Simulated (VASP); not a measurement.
A run of VASP 6.6.1 is set up as follows.

INCAR

```
  PREC = Accurate
  ENCUT = 520
  EDIFF = 1E-6
  ISMEAR = 0
  SIGMA = 0.05
  LREAL = F
  LASPH = T
  NELM = 80
  ALGO = Normal
  ISIF = 2
  LWAVE = F
  LCHARG = F
  GGA = PE
  NBANDS = 18
```

File KPOINTS:

```
regular mesh
0
Gamma
  12 12 8
```

The input POSCAR:

```
P
1.0
    1.6097523000     -5.1184875000     -0.0484575000
    1.6097523000      5.1184875000      0.0484575000
    0.0000000000      0.0404274000      4.6594440000
P
4
Direct
    0.1046369295      0.8953630705      0.9076793287
    0.5989955490      0.4010044510      0.5815721054
    0.8943141280      0.1056858720      0.0983819933
    0.4020533936      0.5979466064      0.4123665725
```

Potentials or basis: VASP PAW PBE potentials, release 64 (P).

Launch:

```console
$ cat potpaw_PBE.64/P/POTCAR > POTCAR
$ mpirun -np 1 vasp_std > vasp.out
```

What does it give for the band gap on the k mesh?

Zero (bands 10 and 11 overlap by 0.29 eV).

Estimate the largest force.

1.134 eV/Å.

What does it give for the pressure?

3.9 GPa.

Forces in eV/Å, atoms in the order of the input:
```
P    0.000  0.464 -0.001
P    0.000 -1.014  0.509
P    0.000 -0.472 -0.720
P    0.000  1.021  0.212
```

Caveat: the cell differs from its parent crystal (strained and its atoms moved); the cell stands under pressure; forces of over 1 eV/Å act on the atoms, so gaps and moduli don't describe the material at rest.

Run time: the PBE single point behind this (4 atoms in its input) needed 5.5 min of wall time on one MPI rank of Intel Xeon Platinum 8259CL (Skylake/Cascade Lake). The host was shared with other jobs, which can slow a run.
